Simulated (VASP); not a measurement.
## Mg: single point with LDA

Crystal: Mg.

```
Mg
1.0
     0.04489    2.26670    2.26670
     2.26670    0.04489    2.26670
     2.26670    2.26670    0.04489
Mg
1
Direct
  0.00000 0.00000 0.00000
```

This cell differs from its parent crystal: equal xy, yz and zx shear strains of +2 %.

```yaml
Program: VASP 6.6.1
Task: single point
Functional: LDA
Potentials_or_basis: VASP PAW LDA potentials, release 64 (Mg)
Cutoff: 520 eV
k_mesh: 16 × 16 × 16
Occupations: fermi-dirac, width 0.03 eV
Spin: no spin polarisation
```

```
Pressure               : -1.6 GPa
Band gap on the k mesh : zero (bands 1 and 2 overlap by 3.00 eV)
```

Stress tensor (GPa, compression positive):
```
-1.62 -0.27 -0.27
-0.27 -1.62 -0.27
-0.27 -0.27 -1.62
```

Levels at points of the mesh, in eV from the Fermi level:
| k point | band 1 | band 2 | band 3 | band 4 |
| --- | --- | --- | --- | --- |
| (0.00, 0.00, 0.00) | -6.97 | 11.88 | 12.67 | 12.67 |
| (0.50, 0.00, 0.00) | -1.63 | -1.22 | 10.98 | 11.52 |
| (0.50, 0.50, 0.00) | -0.20 | 0.81 | 6.15 | 6.68 |
| (0.50, 0.50, 0.50) | -1.83 | -1.59 | 11.63 | 11.63 |

Run time: 17 s on 1 thread of Intel Xeon 8481C, on a shared host, peak memory 0.18 GiB.

Caveat: the cell differs from its parent crystal (equal xy, yz and zx shear strains of +2 %).
